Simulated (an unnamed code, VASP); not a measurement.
**One calculation of AgRh, two programs**

```xyz
2
Lattice="2.7776 0.0000 0.0000 -1.3888 2.4055 0.0000 0.0000 0.0000 4.8086" Properties=species:S:1:pos:R:3 pbc="T T T"
Ag   -0.0691   -0.0115    2.4209
Rh    1.4279    0.7566   -0.0426
```

Change from the starting cell: atoms moved at random, drawn with an rms of 0.05 Å.

Alike in both runs: task single point; functional PBE; k mesh 11 × 11 × 6; occupations fermi-dirac, width 0.05 eV; no spin polarisation.

|  | VASP | unnamed code |
| --- | --- | --- |
| version | VASP 6.6.1 | unnamed code |
| potentials or method | VASP PAW PBE potentials, release 64 (Ag, Rh_pv), cutoff 520 eV | all-electron LAPW, scalar-relativistic |

The unnamed code gave:

| Property | Result |
| --- | --- |
| gap on the k mesh at the Fermi level (eV) | none |
| pressure (GPa) | -1.9 |
| traceless stress, the component that is largest in VASP (GPa) | -0.59 |
| rms of the force components (eV/Å) | 0.251 |

Question: Which values does VASP return?

Answer: gap on the k mesh at the Fermi level (eV): none; pressure (GPa): -2.0; traceless stress, the component that is largest in VASP (GPa): -0.59; rms of the force components (eV/Å): 0.250.

Atom by atom the forces differ by 0.001 eV/Å (rms over components). A gap of «none» marks a metal or a gap that the smearing closes. The unnamed code ran all-electron here, and VASP with PAW potentials.

Cost of the runs:

|  | VASP | unnamed code |
| --- | --- | --- |
| wall time | not given | 5.6 min |
| run on | 1 core | 1 thread |
| processor | Intel Xeon Platinum 8375C (Ice Lake) | Arm Neoverse N1 |
| launch command | `mpirun -np 1 vasp_std > vasp.out` | `dft run input.yaml --threads 1 --pin off --max-ram 3072MiB --backend cpu --events-out ev --progress --plain --runs-dir out` |

Each run was timed once on a host shared with other jobs, which can slow it. A run may also have computed things that aren't shown. The unnamed code was a development build. These times show the scale of the cost.
